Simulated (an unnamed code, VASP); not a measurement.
LiF in VASP and in the unnamed code

The input INCAR:

```
SYSTEM = LiF
PREC = Accurate ; ENCUT = 520
EDIFF = 1E-6 ; ISMEAR = 0
SIGMA = 0.1 ; LREAL = .FALSE.
LASPH = .TRUE. ; NELM = 60
ALGO = Normal ; ISIF = 2
LWAVE = .FALSE. ; LCHARG = .FALSE.
GGA = PE ; NBANDS = 24
```

The input KPOINTS:

```
Automatic mesh
0
G
  6 6 6
  0 0 0
```

POSCAR

```
LiF
1.0
    2.1905567300      1.2647185200      3.2683533100
   -2.1905567300      1.2647185200      3.2683533100
    0.0000000000     -2.5294370400      3.2683533100
Li F
3 3
Direct
    0.0000000000      0.0000000000      0.5000000000
    0.5000000000      0.0000000000      0.0000000000
    0.0000000000      0.5000000000      0.0000000000
    0.5000000000      0.5000000000      0.0000000000
    0.0000000000      0.5000000000      0.5000000000
    0.5000000000      0.0000000000      0.5000000000
```

Input for the unnamed code:

```yaml
crystal:
  lattice:
    - [2.19055673, 1.26471852, 3.26835331]
    - [-2.19055673, 1.26471852, 3.26835331]
    - [0.0, -2.52943704, 3.26835331]
  atoms:
    - { symbol: Li, position: [0.0, 0.0, 0.5] }
    - { symbol: Li, position: [0.5, 0.0, 0.0] }
    - { symbol: Li, position: [0.0, 0.5, 0.0] }
    - { symbol: F, position: [0.5, 0.5, 0.0] }
    - { symbol: F, position: [0.0, 0.5, 0.5] }
    - { symbol: F, position: [0.5, 0.0, 0.5] }
basis:
  ecutwfc: 420
kpoints:
  mp_grid: { grid: [6, 6, 6] }
hamiltonian:
  xc: pbe
scf:
  occupations: { method: gaussian, width: 0.1 }
  lower_state_search: "off"
output:
  forces: true
  stress: true
  eigenvalues: true
```

Alike in both runs: task single point; functional PBE; k mesh 6 × 6 × 6; occupations gaussian, width 0.1 eV; no spin polarisation.

```csv
,VASP,unnamed code
version,VASP 6.6.1,unnamed code
potentials or method,"VASP PAW PBE potentials, release 64 (Li_sv, F)","scalar-relativistic, plane waves, PAW"
plane-wave cutoff (eV),520,420
valence electrons in the cell,30,30
```

```tsv
	VASP	unnamed code	unnamed code less VASP
gap on the k mesh at the Fermi level (eV)	1.52	1.55	+0.031
least direct gap on the mesh (eV)	1.52	1.55	+0.031
```

With one functional, cell and mesh, what is left measures potentials, basis and numerics.

Noted on VASP's run: the cutoff is under 1.25 times that of the potentials, so the pressure is a little rough.

Cost of the runs:

- unnamed code: 4.6 s of wall time on 1 thread of an Intel Xeon at 2.5 GHz (Skylake/Cascade Lake), started by `dft run input.yaml --threads 1 --pin off --max-ram 2560MiB --backend cpu --events-out ev --progress --plain --runs-dir out`.

Each time is that of a single run on a host shared with other jobs, which can slow it. A time includes anything else that the run computed. The unnamed code was a development build. These times show the scale of the cost.
